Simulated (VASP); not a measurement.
Input of a VASP 6.6.1 run:

The input INCAR:

```
  PREC = Accurate
  ENCUT = 600
  EDIFF = 1E-6
  ISMEAR = 0
  SIGMA = 0.01
  LREAL = F
  LASPH = T
  NELM = 120
  ALGO = Normal
  ISIF = 2
  LWAVE = F
  LCHARG = T
  GGA = RP
  LELF = T
  LVHAR = T
  NBANDS = 44
  GGA_COMPAT = F
```

Contents of KPOINTS:

```
Automatic mesh
0
Gamma
  4 4 3
```

Contents of POSCAR:

```
SiO2
1.0
    5.1375470974      0.0000000000      0.0000000000
    0.0000000000      5.1375470974      0.0000000000
    0.0000000000      0.0000000000      7.1842115244
Si O
4 8
Direct
    0.2902195896      0.2902195896      0.0000000000
    0.2097804104      0.7902195896      0.2500000000
    0.7097804104      0.7097804104      0.5000000000
    0.7902195896      0.2097804104      0.7500000000
    0.2424198429      0.0863953298      0.1708846625
    0.4136046702      0.7424198429      0.4208846625
    0.7575801571      0.9136046702      0.6708846625
    0.5863953298      0.2575801571      0.9208846625
    0.7424198429      0.4136046702      0.5791153375
    0.9136046702      0.7575801571      0.3291153375
    0.2575801571      0.5863953298      0.0791153375
    0.0863953298      0.2424198429      0.8291153375
```

Potentials or basis: VASP PAW PBE potentials, release 64 (Si, O).

Run with:

```console
$ cat potpaw_PBE.64/Si/POTCAR potpaw_PBE.64/O/POTCAR > POTCAR
$ mpirun -np 1 vasp_std > vasp.out
```

Predict the pressure.

-0.5 GPa.

Estimate the band gap on the k mesh.

5.56 eV.

Forces on the atoms (eV/Å):
```
Si   0.016  0.016  0.000
Si  -0.016  0.016  0.000
Si  -0.016 -0.016  0.000
Si   0.016 -0.016  0.000
O    0.004 -0.019 -0.030
O    0.019  0.004 -0.030
O   -0.004  0.019 -0.030
O   -0.019 -0.004 -0.030
O    0.004  0.019  0.030
O    0.019 -0.004  0.030
O   -0.004 -0.019  0.030
O   -0.019  0.004  0.030
```

Caveat: the PAW data sets were made with another functional, which shifts forces and pressure a little.

Run time: the RPBE single point behind this (12 atoms in its input) needed 2.1 min of wall time on one MPI rank of Intel Xeon (Emerald Rapids). The host was shared, so the time is rough.
